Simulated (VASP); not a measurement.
A run of VASP 6.6.1:

INCAR

```
SYSTEM = Ta
  PREC = Accurate
  ENCUT = 500
  EDIFF = 1E-6
  ISMEAR = 0
  SIGMA = 0.1
  LREAL = .FALSE.
  LASPH = .TRUE.
  NELM = 120
  ALGO = Normal
  ISIF = 2
  LWAVE = .FALSE.
  LCHARG = .FALSE.
  GGA = PS
  NBANDS = 12
  GGA_COMPAT = .FALSE.
```

KPOINTS

```
Automatic mesh
0
G
  8 8 8
  0 0 0
```

POSCAR

```
Ta
1.0
   -1.6400000000      1.6400000000      1.6400000000
    1.6400000000     -1.6400000000      1.6400000000
    1.6400000000      1.6400000000     -1.6400000000
Ta
1
Direct
    0.0000000000      0.0000000000      0.0000000000
```

Potentials or basis: VASP PAW PBE potentials, release 64 (Ta_pv).

The run is started by

```sh
$ cat potpaw_PBE.64/Ta_pv/POTCAR > POTCAR
$ mpirun -np 1 vasp_std > vasp.out
```

Hardware: 1 thread of Intel Xeon 8481C (shared host).

**Question.** Estimate the wall time of this run.

**Answer.** Wall time 4.5 s on 1 thread of Intel Xeon 8481C, on a shared host, peak memory 0.14 GiB. Counts: scf iterations 11, k points 29.
